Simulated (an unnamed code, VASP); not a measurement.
# One calculation of PbO, two programs

The input INCAR:

```
SYSTEM = PbO
PREC     = Accurate       ! precision mode
ENCUT    = 520            ! plane-wave cutoff, eV
EDIFF    = 1E-6           ! SCF threshold, eV
ISMEAR   = 0              ! smearing method
SIGMA    = 0.02           ! smearing width, eV
LREAL    = .False.        ! projectors in reciprocal space
LASPH    = .True.         ! aspherical terms in the spheres
NELM     = 80             ! most SCF steps
ALGO     = Normal         ! electronic algorithm
ISIF     = 2              ! what is computed and relaxed
LWAVE    = .False.        ! write WAVECAR
LCHARG   = .True.         ! write CHGCAR
GGA      = PE             ! functional
LELF     = .True.         ! ELF
LVHAR    = .True.       
NBANDS   = 28             ! bands
```

KPOINTS

```
regular mesh
0
Gamma
  8 8 6
  0 0 0
```

Contents of POSCAR:

```
PbO
1.0
    4.0105272960      0.0777790080      0.0939548160
    0.0777790080      3.7937635200      0.1047651840
    0.1187200800      0.1323799200      4.9718302200
Pb O
2 2
Direct
    0.0014769525      0.4915458937      0.2331107527
    0.4958786232      0.0057845209      0.7698044205
   -0.0033740942      0.0020833333     -0.0015690960
    0.5060185185      0.5005862520     -0.0013460773
```

Input for the unnamed code:

```yaml
crystal:
  lattice:
    - [4.010527296, 0.077779008, 0.093954816]
    - [0.077779008, 3.79376352, 0.104765184]
    - [0.11872008, 0.13237992, 4.97183022]
  atoms:
    - { symbol: Pb, position: [0.0014769525, 0.4915458937, 0.2331107527] }
    - { symbol: Pb, position: [0.4958786232, 0.0057845209, 0.7698044205] }
    - { symbol: O, position: [-0.0033740942, 0.0020833333, -0.001569096] }
    - { symbol: O, position: [0.5060185185, 0.500586252, -0.0013460773] }
basis:
  ecutwfc: 420
kpoints:
  mp_grid: { grid: [8, 8, 6] }
hamiltonian:
  xc: pbe
scf:
  occupations: { method: gaussian, width: 0.02 }
output:
  forces: true
  stress: true
  eigenvalues: true
```

Change from the starting cell: all atoms moved at random, cell strained at random.

Alike in both runs: task single point; functional PBE; k mesh 8 × 8 × 6; occupations gaussian, width 0.02 eV; no spin polarisation.

|  | VASP | unnamed code |
| --- | --- | --- |
| version | VASP 6.6.1 | unnamed code |
| potentials or method | VASP PAW PBE potentials, release 64 (Pb_d, O) | scalar-relativistic, plane waves, PAW |
| plane-wave cutoff (eV) | 520 | 420 |
| valence electrons in the cell | 40 | 40 |

VASP gave:

| Quantity | Value |
| --- | --- |
| gap on the k mesh at the Fermi level (eV) | 1.22 |
| least direct gap on the mesh (eV) | 2.34 |
| pressure (GPa) | 12.0 |
| traceless stress, the component that is largest in VASP (GPa) | 3.57 |
| rms of the force components (eV/Å) | 0.758 |

Question: What did the unnamed code give for the same quantities?

Answer: gap on the k mesh at the Fermi level (eV): 1.21; least direct gap on the mesh (eV): 2.36; pressure (GPa): 11.9; traceless stress, the component that is largest in VASP (GPa): 3.50; rms of the force components (eV/Å): 0.735.

Atom by atom the forces differ by 0.023 eV/Å (rms over components). The functional is the same, so the differences come from potentials, cutoffs and numerics.

Spin-orbit coupling is off throughout.
